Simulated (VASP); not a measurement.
# GaP (Imm2) in VASP: G0W0 quasiparticle levels with PBE

Aim: the G0W0 quasiparticle levels of GaP with PBE.

Program: VASP 6.6.1. These are calculated values, not measurements. Logs are shortened: lines on timing, memory, paths and dates and some standing lists are left out, and cuts for length are marked.

## 1. The cell of the first run

Symmetry: Imm2, No. 44, orthorhombic system. Conventional cell: a = 3.806 Å, b = 3.902 Å, c = 5.451 Å, α = 90.00°, β = 90.00°, γ = 90.00°. Ga (site symmetry mm2) has 4 P at 2.35 to 2.37 Å within 3.1 Å. P (site symmetry mm2) has 4 Ga at 2.35 to 2.37 Å within 3.1 Å.

## 2. G0W0 quasiparticle levels, PBE

File POSCAR:

```
GaP
1.0
    0.0340674912      2.7253992947      2.7253992947
    2.7253992947      0.0340674912      2.7253992947
    2.7594667859      2.7594667859      0.0000000000
Ga P
1 1
Direct
    0.0016585560      0.0016585560     -0.0016585560
    0.2483414440      0.2483414440      0.2516585560
```

File INCAR.step1:

```
SYSTEM = GaP
PREC = Accurate ; ENCUT = 500
EDIFF = 1E-8 ; ISMEAR = 0
SIGMA = 0.01 ; LREAL = .False.
LASPH = .True. ; NELM = 80
ALGO = Normal ; LWAVE = .True.
LCHARG = .False. ; GGA = PE
```

File INCAR.step2:

```
SYSTEM = GaP
PREC = Accurate ; ENCUT = 500
EDIFF = 1E-8 ; ISMEAR = 0
SIGMA = 0.01 ; LREAL = .False.
LASPH = .True. ; NELM = 1
ALGO = Exact ; LWAVE = .True.
LCHARG = .False. ; GGA = PE
NBANDS = 177 ; LOPTICS = .True.
ISTART = 1
```

File INCAR.step3:

```
SYSTEM = GaP
PREC = Accurate ; ENCUT = 500
EDIFF = 1E-8 ; ISMEAR = 0
SIGMA = 0.01 ; LREAL = .False.
LASPH = .True. ; ALGO = EVGW0
LWAVE = .False. ; LCHARG = .False.
GGA = PE ; NELMGW = 1
NBANDS = 177 ; ENCUTGW = 150.0
NOMEGA = 96 ; PRECFOCK = Fast
ISTART = 1 ; NBANDSGW = 17
OMEGAMAX = 20
```

File KPOINTS:

```
Automatic mesh
0
Gamma
  4 4 4
  0 0 0
```

Potentials or basis: VASP PAW PBE potentials, release 64 (Ga_d_GW, P_GW).

Launch:

```console
> cat potpaw_PBE.64/Ga_d_GW/POTCAR potpaw_PBE.64/P_GW/POTCAR > POTCAR
> cp INCAR.step1 INCAR
> mpirun -np 1 vasp_std > vasp.out
> cp INCAR.step2 INCAR
> mpirun -np 1 vasp_std > vasp.out
> cp INCAR.step3 INCAR
> mpirun -np 1 vasp_std > vasp.out
```

OUTCAR:

```text
SYSTEM = GaP
   PREC = Accurate
   ENCUT = 500
   EDIFF = 1E-8
   ISMEAR = 0
   LREAL = .False.
   LASPH = .True.
   GGA = PE
   NELMGW = 1
   ENCUTGW = 150.0
   PRECFOCK = Fast
   ISTART = 1

 ion  position               nearest neighbor table
   1  0.002  0.002  0.998-   2 2.35   2 2.35   2 2.37   2 2.37
   2  0.248  0.248  0.252-   1 2.35   1 2.35   1 2.37   1 2.37

  LATTYP: Found a body centered orthorhombic cell.
 ALAT       =     3.8061179374
 B/A-ratio  =     1.0253164557
 C/A-ratio  =     1.4321149999

  Lattice vectors:

 A1 = (   2.7253992947,   0.0340674912,  -2.7253992947)
 A2 = (  -2.7253992947,  -0.0340674912,  -2.7253992947)
 A3 = (   0.0340674912,   2.7253992947,   2.7253992947)

Analysis of symmetry for initial positions (statically):
=====================================================================
 Subroutine PRICEL returns:
 Original cell was already a primitive cell.

 Routine SETGRP: Setting up the symmetry group for a
 body centered orthorhombic supercell.

 Subroutine GETGRP returns: Found  4 space group operations
 (whereof  4 operations were pure point group operations)
 out of a pool of  8 trial point group operations.

The static configuration has the point symmetry C_2v.

Analysis of symmetry for dynamics (positions and initial velocities):
=====================================================================
 Subroutine PRICEL returns:
 Original cell was already a primitive cell.

 Routine SETGRP: Setting up the symmetry group for a
 body centered orthorhombic supercell.

 Subroutine GETGRP returns: Found  4 space group operations
 (whereof  4 operations were pure point group operations)
 out of a pool of  8 trial point group operations.

The dynamic configuration has the point symmetry C_2v.

 Subroutine INISYM returns: Found  4 space group operations
 (whereof  4 operations are pure point group operations),
 and found     1 'primitive' translations

----------------------------------------------------------------------------------------

                                     Primitive cell

  volume of cell :      40.4811

  direct lattice vectors                    reciprocal lattice vectors
     0.034067491  2.725399295  2.725399295    -0.185781627  0.185781627  0.183459356
     2.725399295  0.034067491  2.725399295     0.185781627 -0.185781627  0.183459356
     2.759466786  2.759466786  0.000000000     0.181194426  0.181194426 -0.183459356

  length of vectors
     3.854447201  3.854447201  3.902475354     0.320448063  0.320448063  0.315151036

  position of ions in fractional coordinates (direct lattice)
     0.001658556  0.001658556  0.998341444
     0.248341444  0.248341444  0.251658556

  ion indices of the primitive-cell ions
   primitive index   ion index
                 1           1
                 2           2

----------------------------------------------------------------------------------------

 KPOINTS: Automatic mesh

Automatic generation of k-mesh.
 Grid dimensions read from file:
 generate k-points for:    4    4    4

 Generating k-lattice:

  Cartesian coordinates                     Fractional coordinates (reciprocal lattice)
    -0.046445407  0.046445407  0.045864839     0.250000000 -0.000000000  0.000000000
     0.046445407 -0.046445407  0.045864839    -0.000000000  0.250000000  0.000000000
     0.045298606  0.045298606 -0.045864839    -0.000000000 -0.000000000  0.250000000

  Length of vectors
     0.080112016  0.080112016  0.078787759

  Shift w.r.t. Gamma in fractional coordinates (k-lattice)
     0.000000000  0.000000000  0.000000000

 Subroutine IBZKPT returns following result:
 ===========================================

 Found     18 irreducible k-points:

 Following reciprocal coordinates:
            Coordinates               Weight
  0.000000  0.000000  0.000000      1.000000
  0.250000 -0.000000  0.000000      4.000000
  0.500000 -0.000000  0.000000      2.000000
  0.250000  0.250000  0.000000      2.000000
  0.500000  0.250000  0.000000      4.000000
 -0.250000  0.250000  0.000000      2.000000
[... 10 lines left out ...]
  0.250000  0.250000  0.500000      2.000000
 -0.250000  0.250000  0.500000      2.000000
   k-points           NKPTS =     18   k-points in BZ     NKDIM =     64   number of bands    NBANDS=    177
   number of dos      NEDOS =    301   number of ions     NIONS =      2
   total plane-waves  NPLWV =  21952
   dimension x,y,z NGX =    28 NGY =   28 NGZ =   28
   dimension x,y,z NGXF=    56 NGYF=   56 NGZF=   56
   ions per type =               1   1
   NGX,Y,Z   is equivalent  to a cutoff of  12.08, 12.08, 11.93 a.u.
   NGXF,Y,Z  is equivalent  to a cutoff of  24.15, 24.15, 23.86 a.u.
 SYSTEM =  GaP
   PREC   = accura    normal or accurate (medium, high low for compatibility)
   ISTART =      1    job   : 0-new  1-cont  2-samecut
   ICHARG =      0    charge: 1-file 2-atom 10-const
   ISPIN  =      1    spin polarized calculation?
   LNONCOLLINEAR =      F non collinear calculations
   LSORBIT =      F    spin-orbit coupling
   LASPH  =      T    aspherical Exc in radial PAW
   ENCUT  =  500.0 eV  36.75 Ry    6.06 a.u.   7.03  7.03  7.12*2*pi/ulx,y,z
   NELM   =     60;   NELMIN=  2; NELMDL=  0     # of ELM steps
   EDIFF  = 0.1E-07   stopping-criterion for ELM
   LREAL  =      F    real-space projection
   EDIFFG = 0.1E-06   stopping-criterion for IOM
   NSW    =      0    number of steps for IOM
   IBRION =     -1    ionic relax: 0-MD 1-quasi-New 2-CG
   NFREE  =      0    steps in history (QN), initial steepest desc. (CG)
   ISIF   =      0    stress and relaxation
   ISYM   =      3    0-nonsym 1-usesym 2-fastsym
   POTIM  = 0.5000    time-step for ionic-motion
   TEBEG  =    0.0;   TEEND  =   0.0 temperature during run
   PSTRESS=    0.0 pullay stress
   NELECT =      18.0000    total number of electrons
   NUPDOWN=      -1.0000    fix difference up-down
   EMIN   =  10.00;   EMAX   =-10.00  energy-range for DOS
   EFERMI =   0.00;   METHOD = LEGACY
   ISMEAR =     0;   SIGMA  =   0.01  broadening in eV -4-tet -1-fermi 0-gaus
   EFERMI_NEDOS =   21; number of points for ismear=-14 and -15
   IALGO  =     38    algorithm
   IMIX   =      4    mixing-type and parameters
     AMIX     =   0.40;   BMIX     =  1.00
     AMIX_MAG =   1.60;   BMIX_MAG =  1.00
  volume/ion in A,a.u.               =      20.24       136.59
  Fermi-wavevector in a.u.,A,eV,Ry     =   1.249534  2.361277 21.243262  1.561336
  Thomas-Fermi vector in A             =   2.383570
   LORBIT       =      0    0 simple, 1 ext, 2 COOP (PROOUT), +10 PAW based schemes
   GGA     = PE    functional components
   LHFCALC =     T    Hartree Fock is set to
   PRECFOCK=fast      Normal, Fast or Accurate (Low or Medium for compatibility)
   ENCUT4O =  -1.0   cutoff for four orbital integrals eV
   NKREDX  =     1    reduce k-point grid by
   NKREDY  =     1    reduce k-point grid by
   NKREDZ  =     1    reduce k-point grid by
   AEXX    =    1.0000 exact exchange contribution
   HFSCREEN=    0.0000 screening length (either q_TF or 0.3 A-1)
   HFSCREENC=   0.0000 screening length for correlation (either q_TF or 0.3 A-1)
   ENCUTFOCK=  -1.0 apply spherical cutoff to Coloumb kernel
   IVDW    =     0    specifies the selected vdW correction
   LEPSILON=     F    determine dielectric tensor
   LRPA    =     F    only Hartree local field effects (RPA)
   LRPAFORCE           =     F    calculate RPA forces
   ENCUTGW             = 150.0    cutoff for response function in eV
   ENCUTGWSOFT         = 120.0    soft cutoff for Coulomb kernel in GW response function in eV
   ENCUTLF             =  -1.0    cutoff for local field effects
   NELMGW              =     1    number of iterations in solving QP/BSE equation
   NELMHF              =     1    number of iterations in the inner HF iteration
   NKREDLFX            =     1    NKREDLFY  =   1   NKREDLFZ  =   1
 non-spin polarized calculation
 Gauss-broadening in eV      SIGMA  =   0.01
  energy-cutoff  :      500.00
  volume of cell :       40.48
 maximum number of plane-waves:      1040
  NGX = 16; NGY = 16; NGZ = 16
   NGX = 15   NGY = 15   NGZ = 15
 maximum number of plane-waves:       178

 QP shifts <psi_nk| G(iteration)W_0 |psi_nk>: iteration 1
 for sc-GW calculations column KS-energies equals QP-energies in previous step
 and V_xc(KS)=  KS-energies - (<T + V_ion + V_H > + <T+V_H+V_ion>^1  + <V_x>^1)

 k-point   1 :       0.0000    0.0000    0.0000
  band No.  KS-energies  QP-energies   sigma(KS)   V_xc(KS)     V^pw_x(r,r')   Z            occupation Imag(sigma)

      1     -10.1877     -12.5311     -25.0997     -21.6816     -35.0050       0.6856       2.0000       0.1724
      2     -10.1877     -12.5311     -25.0997     -21.6816     -35.0050       0.6856       2.0000       0.1724
      3     -10.1877     -12.5311     -25.0997     -21.6816     -35.0050       0.6856       2.0000       0.1724
      4     -10.0896     -12.4661     -25.2605     -21.8041     -35.1383       0.6876       2.0000       0.1407
      5     -10.0896     -12.4661     -25.2605     -21.8041     -35.1383       0.6876       2.0000       0.1407
      6      -8.0946      -8.6114     -12.1674     -11.3615     -18.6680       0.6412       2.0000       0.9624
[... 9 lines left out ...]
     16      14.1178      14.3198     -10.5596     -10.8312      -5.0036       0.7436       0.0000      -0.2415
     17      16.7969      16.5797      -8.4994      -8.2085      -2.4313       0.7465       0.0000      -0.5016

 k-point   2 :       0.2500   -0.0000    0.0000
  band No.  KS-energies  QP-energies   sigma(KS)   V_xc(KS)     V^pw_x(r,r')   Z            occupation Imag(sigma)

      1     -10.2330     -12.5230     -24.8099     -21.4572     -34.6733       0.6830       2.0000       0.1925
      2     -10.1722     -12.5178     -25.1305     -21.7089     -35.0383       0.6855       2.0000       0.1701
      3     -10.1722     -12.5178     -25.1305     -21.7089     -35.0383       0.6855       2.0000       0.1701
      4     -10.0885     -12.4672     -25.2609     -21.8060     -35.1427       0.6885       2.0000       0.1404
      5     -10.0885     -12.4672     -25.2609     -21.8060     -35.1427       0.6885       2.0000       0.1404
      6      -7.3015      -7.8627     -12.5647     -11.7358     -18.8621       0.6771       2.0000       0.9108
[... 9 lines left out ...]
     16      14.2702      14.0775      -8.1355      -7.8805      -2.4690       0.7553       0.0000      -0.3134
     17      17.6543      17.6079      -9.2376      -9.1749      -2.9758       0.7402       0.0000      -0.5448

 k-point   3 :       0.5000   -0.0000    0.0000
  band No.  KS-energies  QP-energies   sigma(KS)   V_xc(KS)     V^pw_x(r,r')   Z            occupation Imag(sigma)

      1     -10.2715     -12.5317     -24.6262     -21.3157     -34.4651       0.6827       2.0000       0.2075
      2     -10.1624     -12.5114     -25.1447     -21.7209     -35.0498       0.6861       2.0000       0.1690
      3     -10.1624     -12.5114     -25.1447     -21.7209     -35.0498       0.6861       2.0000       0.1690
      4     -10.0831     -12.4636     -25.2749     -21.8232     -35.1670       0.6897       2.0000       0.1419
      5     -10.0804     -12.4630     -25.2814     -21.8274     -35.1748       0.6898       2.0000       0.1416
      6      -5.9686      -6.5489     -13.2949     -12.4630     -19.2251       0.6975       2.0000       0.7634
[... 9 lines left out ...]
     16      16.1711      16.3650     -10.7203     -10.9789      -4.3633       0.7492       0.0000      -0.4861
     17      17.8465      17.8292     -10.4130     -10.3900      -3.9622       0.7507       0.0000      -0.6445

 k-point   4 :       0.2500    0.2500    0.0000
  band No.  KS-energies  QP-energies   sigma(KS)   V_xc(KS)     V^pw_x(r,r')   Z            occupation Imag(sigma)

      1     -10.2538     -12.5354     -24.7640     -21.4229     -34.6248       0.6829       2.0000       0.1951
      2     -10.1580     -12.5134     -25.1738     -21.7447     -35.0902       0.6869       2.0000       0.1704
      3     -10.1544     -12.5084     -25.1690     -21.7435     -35.0819       0.6872       2.0000       0.1681
      4     -10.1060     -12.4664     -25.2036     -21.7559     -35.0737       0.6846       2.0000       0.1430
      5     -10.0788     -12.4634     -25.2796     -21.8246     -35.1669       0.6902       2.0000       0.1395
      6      -7.0577      -7.6096     -12.6094     -11.7861     -18.8212       0.6704       2.0000       0.8810
[... 247 lines left out ...]
      2     -10.1258     -12.4815     -25.1537     -21.7188     -35.0257       0.6858       2.0000       0.1506
      3     -10.1227     -12.4939     -25.2378     -21.8035     -35.1593       0.6905       2.0000       0.1648
      4     -10.1227     -12.4939     -25.2378     -21.8035     -35.1593       0.6905       2.0000       0.1648
      5     -10.0680     -12.4570     -25.2977     -21.8452     -35.1945       0.6920       2.0000       0.1381
      6      -5.1191      -5.6564     -13.4566     -12.6748     -19.1277       0.6872       2.0000       0.6554
[... 9 lines left out ...]
     16      17.2989      17.4050     -10.9411     -11.0818      -4.6277       0.7540       0.0000      -0.5496
     17      17.3076      17.4039     -10.9368     -11.0647      -4.6317       0.7530       0.0000      -0.5502

 k-point  17 :       0.2500    0.2500    0.5000
  band No.  KS-energies  QP-energies   sigma(KS)   V_xc(KS)     V^pw_x(r,r')   Z            occupation Imag(sigma)

      1     -10.2592     -12.5222     -24.6775     -21.3631     -34.5283       0.6827       2.0000       0.2038
      2     -10.1587     -12.5130     -25.1552     -21.7271     -35.0602       0.6868       2.0000       0.1661
      3     -10.1562     -12.5137     -25.1760     -21.7489     -35.0942       0.6879       2.0000       0.1719
      4     -10.0898     -12.4619     -25.2497     -21.7999     -35.1322       0.6876       2.0000       0.1408
      5     -10.0898     -12.4619     -25.2497     -21.7999     -35.1322       0.6876       2.0000       0.1408
      6      -6.2680      -6.8319     -13.0053     -12.1762     -18.9836       0.6802       2.0000       0.7833
[... 9 lines left out ...]
     16      17.3546      17.4987     -10.7991     -10.9906      -4.1375       0.7529       0.0000      -0.6286
     17      17.9516      17.9130      -9.0090      -8.9577      -2.7719       0.7524       0.0000      -0.5327

 k-point  18 :      -0.2500    0.2500    0.5000
  band No.  KS-energies  QP-energies   sigma(KS)   V_xc(KS)     V^pw_x(r,r')   Z            occupation Imag(sigma)

      1     -10.2846     -12.5271     -24.6213     -21.3229     -34.4730       0.6799       2.0000       0.2086
      2     -10.1495     -12.5141     -25.1895     -21.7571     -35.1021       0.6889       2.0000       0.1656
      3     -10.1288     -12.4900     -25.2045     -21.7750     -35.1191       0.6885       2.0000       0.1639
      4     -10.1048     -12.4701     -25.2249     -21.7776     -35.1064       0.6861       2.0000       0.1440
      5     -10.0808     -12.4573     -25.2661     -21.8150     -35.1546       0.6886       2.0000       0.1392
      6      -5.0266      -5.5767     -13.6472     -12.8509     -19.3201       0.6909       2.0000       0.6409
[... 9 lines left out ...]
     16      18.1129      18.3532     -10.9096     -11.2328      -4.0617       0.7435       0.0000      -0.6504
     17      18.3043      18.3112     -10.2488     -10.2581      -3.7349       0.7491       0.0000      -0.6413
```

It took 3.6 min on 1 thread of Intel Xeon 6975P-C (Granite Rapids), shared host; peak memory 0.58 GiB.

Results:

```
Quasiparticle gap                                   : 1.94 eV
Least direct quasiparticle gap                      : 2.58 eV
Band gap of the starting levels on the mesh         : 1.40 eV
Least direct gap of the starting levels on the mesh : 1.69 eV
```

Caveat: the k points lie up to 0.50 Å⁻¹ apart; bands, screening cutoff and mesh are small and nothing is extrapolated, so the quasiparticle values aren't converged.
